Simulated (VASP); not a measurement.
# ZnO in VASP: further runs

The runs below take ZnO through single point, with PBE.

Everything below comes from runs of VASP 6.6.1. Logs are shortened: lines on timing, memory, paths and dates and some standing lists are left out, and cuts for length are marked.

## 1. The cell of the first run

The cell holds a slab with vacuum, 2 atoms: a = 3.283 Å, b = 3.283 Å, c = 28.000 Å, α = 90.00°, β = 90.00°, γ = 120.00°.

## 2. Single point, PBE

INCAR

```
ALGO = Normal ; DIPOL = 0.5 0.5 0.500
EDIFF = 1E-6 ; ENCUT = 520
GGA = PE ; GGA_COMPAT = False
IDIPOL = 3 ; ISIF = 2
ISMEAR = 0 ; LASPH = True
LCHARG = False ; LDIPOL = True
LREAL = False ; LWAVE = False
NBANDS = 16 ; NELM = 120
NELMDL = -8 ; PREC = Accurate
SIGMA = 0.02
```

KPOINTS

```
k-points
0
Gamma
  9 9 1
```

POSCAR

```
ZnO
1.0
    3.2830000000      0.0000000000      0.0000000000
   -1.6415000000      2.8431614006      0.0000000000
    0.0000000000      0.0000000000     28.0000000000
Zn O
1 1
Direct
    0.3333333333      0.6666666667      0.5076607143
    0.6666666667      0.3333333333      0.4923392857
```

Potentials or basis: VASP PAW PBE potentials, release 64 (Zn, O).

Command:

```sh
$ cat potpaw_PBE.64/Zn/POTCAR potpaw_PBE.64/O/POTCAR > POTCAR
$ mpirun -np 1 vasp_std > vasp.out
```

OUTCAR:

```text
EDIFF = 1E-6
   ENCUT = 520
   GGA = PE
   ISIF = 2
   ISMEAR = 0
   LASPH = True
   LREAL = False
   NELM = 120
   NELMDL = -8
   PREC = Accurate

 ion  position               nearest neighbor table
   1  0.333  0.667  0.508-   2 1.94   2 1.94   2 1.94
   2  0.667  0.333  0.492-   1 1.94   1 1.94   1 1.94

  LATTYP: Found a hexagonal cell.
 ALAT       =     3.2830000000
 C/A-ratio  =     8.5287846482

  Lattice vectors:

 A1 = (   3.2830000000,   0.0000000000,   0.0000000000)
 A2 = (  -1.6415000000,   2.8431614006,   0.0000000000)
 A3 = (   0.0000000000,   0.0000000000,  28.0000000000)

Analysis of symmetry for initial positions (statically):
=====================================================================
 Subroutine PRICEL returns:
 Original cell was already a primitive cell.

 Routine SETGRP: Setting up the symmetry group for a
 hexagonal supercell.

 Subroutine GETGRP returns: Found  6 space group operations
 (whereof  6 operations were pure point group operations)
 out of a pool of 24 trial point group operations.

The static configuration has the point symmetry C_3v.

Analysis of symmetry for dynamics (positions and initial velocities):
=====================================================================
 Subroutine PRICEL returns:
 Original cell was already a primitive cell.

 Routine SETGRP: Setting up the symmetry group for a
 hexagonal supercell.

 Subroutine GETGRP returns: Found  6 space group operations
 (whereof  6 operations were pure point group operations)
 out of a pool of 24 trial point group operations.

The dynamic configuration has the point symmetry C_3v.

 Subroutine INISYM returns: Found  6 space group operations
 (whereof  6 operations are pure point group operations),
 and found     1 'primitive' translations

----------------------------------------------------------------------------------------

                                     Primitive cell

  volume of cell :     261.3548

  direct lattice vectors                    reciprocal lattice vectors
     3.283000000  0.000000000  0.000000000     0.304599452  0.175860575  0.000000000
    -1.641500000  2.843161401  0.000000000     0.000000000  0.351721151  0.000000000
     0.000000000  0.000000000 28.000000000     0.000000000  0.000000000  0.035714286

  length of vectors
     3.283000000  3.283000000 28.000000000     0.351721151  0.351721151  0.035714286

  position of ions in fractional coordinates (direct lattice)
     0.333333333  0.666666667  0.507660714
     0.666666667  0.333333333  0.492339286

  ion indices of the primitive-cell ions
   primitive index   ion index
                 1           1
                 2           2

----------------------------------------------------------------------------------------

 KPOINTS: k-points

Automatic generation of k-mesh.
 Grid dimensions read from file:
 generate k-points for:    9    9    1

 Generating k-lattice:

  Cartesian coordinates                     Fractional coordinates (reciprocal lattice)
     0.033844384  0.019540064  0.000000000     0.111111111 -0.000000000  0.000000000
     0.000000000  0.039080128  0.000000000     0.000000000  0.111111111  0.000000000
     0.000000000  0.000000000  0.035714286     0.000000000  0.000000000  1.000000000

  Length of vectors
     0.039080128  0.039080128  0.035714286

  Shift w.r.t. Gamma in fractional coordinates (k-lattice)
     0.000000000  0.000000000  0.000000000

 Subroutine IBZKPT returns following result:
 ===========================================

 Found     12 irreducible k-points:

 Following reciprocal coordinates:
            Coordinates               Weight
  0.000000  0.000000  0.000000      1.000000
  0.111111 -0.000000  0.000000      6.000000
  0.222222 -0.000000  0.000000      6.000000
  0.333333 -0.000000  0.000000      6.000000
  0.444444 -0.000000  0.000000      6.000000
  0.111111  0.111111  0.000000      6.000000
  0.222222  0.111111  0.000000     12.000000
  0.333333  0.111111  0.000000     12.000000
  0.444444  0.111111  0.000000      6.000000
  0.222222  0.222222  0.000000      6.000000
  0.333333  0.222222  0.000000     12.000000
  0.333333  0.333333  0.000000      2.000000
   k-points           NKPTS =     12   k-points in BZ     NKDIM =     12   number of bands    NBANDS=     16
   number of dos      NEDOS =    301   number of ions     NIONS =      2
   total plane-waves  NPLWV = 120960
   dimension x,y,z NGX =    24 NGY =   24 NGZ =  210
   dimension x,y,z NGXF=    48 NGYF=   48 NGZF=  420
   ions per type =               1   1
   NGX,Y,Z   is equivalent  to a cutoff of  12.15, 12.15, 12.47 a.u.
   NGXF,Y,Z  is equivalent  to a cutoff of  24.31, 24.31, 24.94 a.u.
 SYSTEM =  unknown system
   PREC   = accura    normal or accurate (medium, high low for compatibility)
   ISTART =      0    job   : 0-new  1-cont  2-samecut
   ICHARG =      2    charge: 1-file 2-atom 10-const
   ISPIN  =      1    spin polarized calculation?
   LNONCOLLINEAR =      F non collinear calculations
   LSORBIT =      F    spin-orbit coupling
   LASPH  =      T    aspherical Exc in radial PAW
   ENCUT  =  520.0 eV  38.22 Ry    6.18 a.u.   6.10  6.10 52.06*2*pi/ulx,y,z
   NELM   =    120;   NELMIN=  2; NELMDL= -8     # of ELM steps
   EDIFF  = 0.1E-05   stopping-criterion for ELM
   LREAL  =      F    real-space projection
   EDIFFG = 0.1E-04   stopping-criterion for IOM
   NSW    =      0    number of steps for IOM
   IBRION =     -1    ionic relax: 0-MD 1-quasi-New 2-CG
   NFREE  =      0    steps in history (QN), initial steepest desc. (CG)
   ISIF   =      2    stress and relaxation
   ISYM   =      2    0-nonsym 1-usesym 2-fastsym
   POTIM  = 0.5000    time-step for ionic-motion
   TEBEG  =    0.0;   TEEND  =   0.0 temperature during run
   PSTRESS=    0.0 pullay stress
   NELECT =      18.0000    total number of electrons
   NUPDOWN=      -1.0000    fix difference up-down
   EMIN   =  10.00;   EMAX   =-10.00  energy-range for DOS
   EFERMI =   0.00;   METHOD = LEGACY
   ISMEAR =     0;   SIGMA  =   0.02  broadening in eV -4-tet -1-fermi 0-gaus
   EFERMI_NEDOS =   21; number of points for ismear=-14 and -15
   IALGO  =     38    algorithm
   IMIX   =      4    mixing-type and parameters
     AMIX     =   0.40;   BMIX     =  1.00
     AMIX_MAG =   1.60;   BMIX_MAG =  1.00
  volume/ion in A,a.u.               =     130.68       881.85
  Fermi-wavevector in a.u.,A,eV,Ry     =   0.671051  1.268103  6.126832  0.450309
  Thomas-Fermi vector in A             =   1.746754
   LORBIT       =      0    0 simple, 1 ext, 2 COOP (PROOUT), +10 PAW based schemes
   GGA     = PE    functional components
   LHFCALC =     F    Hartree Fock is set to
   AEXX    =    0.0000 exact exchange contribution
   IVDW    =     0    specifies the selected vdW correction
   LEPSILON=     F    determine dielectric tensor
   LRPA    =     F    only Hartree local field effects (RPA)
 non-spin polarized calculation
 Gauss-broadening in eV      SIGMA  =   0.02
  energy-cutoff  :      520.00
  volume of cell :      261.35
 maximum number of plane-waves:      7088
   NGX = 13   NGY = 13   NGZ =105

 dipolmoment           0.000000      0.000000      0.000000 electrons x Angstroem

 number of electron      18.0000017 magnetization

 dipolmoment           0.000000      0.000000     -0.130815 electrons x Angstroem

 Free energy of the ion-electron system (eV)
  ---------------------------------------------------
  ext. energy  EPLUGINS =         0.00000000
  ---------------------------------------------------
  free energy    TOTEN  =        -8.20001575 eV

  energy without entropy =       -8.20001575  energy(sigma->0) =       -8.20001575

 E-fermi :  -4.8154     XC(G=0):  -1.4984

 val. band max:       -4.9192873378   @ k =   0.0000   0.0000   0.0000
 cond. band min:      -3.4838028641   @ k =   0.0000   0.0000   0.0000
 fundamental gap:      1.4354844737
 Fermi energy:        -4.8153978999

 k-point     1 :       0.0000    0.0000    0.0000
  band No.  band energies     occupation
      1     -21.9927      2.00000
      2     -10.6968      2.00000
      3     -10.6968      2.00000
      4      -9.9006      2.00000
      5      -9.6519      2.00000
      6      -9.6519      2.00000
[... 8 lines left out ...]
     15       1.8246      0.00000
     16       2.0241      0.00000

 k-point     2 :       0.1111   -0.0000    0.0000
  band No.  band energies     occupation
      1     -21.9428      2.00000
      2     -10.7189      2.00000
      3     -10.6350      2.00000
      4      -9.8923      2.00000
      5      -9.6786      2.00000
      6      -9.6527      2.00000
[... 8 lines left out ...]
     15       2.0620      0.00000
     16       2.2413      0.00000

 k-point     3 :       0.2222   -0.0000    0.0000
  band No.  band energies     occupation
      1     -21.8144      2.00000
      2     -10.7320      2.00000
      3     -10.4708      2.00000
      4      -9.9064      2.00000
      5      -9.6914      2.00000
      6      -9.6479      2.00000
[... 8 lines left out ...]
     15       2.7582      0.00000
     16       2.8963      0.00000

 k-point     4 :       0.3333   -0.0000    0.0000
  band No.  band energies     occupation
      1     -21.6645      2.00000
      2     -10.6611      2.00000
      3     -10.2740      2.00000
      4      -9.9285      2.00000
      5      -9.6367      2.00000
      6      -9.6181      2.00000
[... 8 lines left out ...]
     15       3.6496      0.00000
     16       3.8974      0.00000
[... 96 lines left out ...]
 k-point    10 :       0.2222    0.2222    0.0000
  band No.  band energies     occupation
      1     -21.5992      2.00000
      2     -10.4971      2.00000
      3     -10.2489      2.00000
      4      -9.9402      2.00000
      5      -9.6385      2.00000
      6      -9.5246      2.00000
[... 8 lines left out ...]
     15       3.7775      0.00000
     16       4.5692      0.00000

 k-point    11 :       0.3333    0.2222    0.0000
  band No.  band energies     occupation
      1     -21.5234      2.00000
      2     -10.3098      2.00000
      3     -10.1659      2.00000
      4      -9.9413      2.00000
      5      -9.6084      2.00000
      6      -9.2973      2.00000
[... 8 lines left out ...]
     15       4.7544      0.00000
     16       5.2545      0.00000

 k-point    12 :       0.3333    0.3333    0.0000
  band No.  band energies     occupation
      1     -21.4978      2.00000
      2     -10.1536      2.00000
      3     -10.1494      2.00000
      4      -9.9931      2.00000
      5      -9.6057      2.00000
      6      -9.0991      2.00000
[... 8 lines left out ...]
     15       5.4746      0.00000
     16       5.6272      0.00000

------------------------ aborting loop because EDIFF is reached ----------------------------------------

 vacuum level on the upper side and lower side of the slab       (xc-potential included)        -1.253         1.235

  FORCE on cell =-STRESS in cart. coord.  units (eV):
  Direction    XX          YY          ZZ          XY          YZ          ZX
  --------------------------------------------------------------------------------------
  -------------------------------------------------------------------------------------
  Total       -0.8561174     -0.8561174     -0.6212536      0.0000000      0.0000000      0.0000000
  in kB       -5.2482372     -5.2482372     -3.8084569      0.0000000      0.0000000      0.0000000
  external PRESSURE =      -4.7683104 kB  Pullay stress =       0.0000000 kB

 VOLUME and BASIS-vectors are now :
 -----------------------------------------------------------------------------
  energy-cutoff  :      520.00
  volume of cell :      261.35
      direct lattice vectors                 reciprocal lattice vectors
     3.283000000  0.000000000  0.000000000     0.304599452  0.175860575  0.000000000
    -1.641500000  2.843161401  0.000000000     0.000000000  0.351721151  0.000000000
     0.000000000  0.000000000 28.000000000     0.000000000  0.000000000  0.035714286

 POSITION                                       TOTAL-FORCE (eV/Angst)
 -----------------------------------------------------------------------------------
     -0.00000      1.89544     14.21450         0.000000     -0.000000     -1.411333
      1.64150      0.94772     13.78550        -0.000000      0.000000      1.411333
 -----------------------------------------------------------------------------------
    total drift:                               -0.000000      0.000001     -0.002286

  FREE ENERGIE OF THE ION-ELECTRON SYSTEM (eV)
  ---------------------------------------------------
  free  energy   TOTEN  =        -8.2000157531 eV

  energy  without entropy=       -8.2000157531  energy(sigma->0) =       -8.20001575

 vacuum level on the upper side and lower side of the slab        -0.688         1.849
```

It took 1.7 min on 1 thread of Intel Xeon 8481C, shared host; peak memory 0.35 GiB.

Results:

* Free energy: -8.2000 eV
* Largest force: 1.411 eV/Å
* Band gap on the k mesh: 1.44 eV

Forces on the atoms (eV/Å):
```
Zn   0.000  0.000 -1.411
O    0.000  0.000  1.411
```

(Continued in part 2 of 2.)
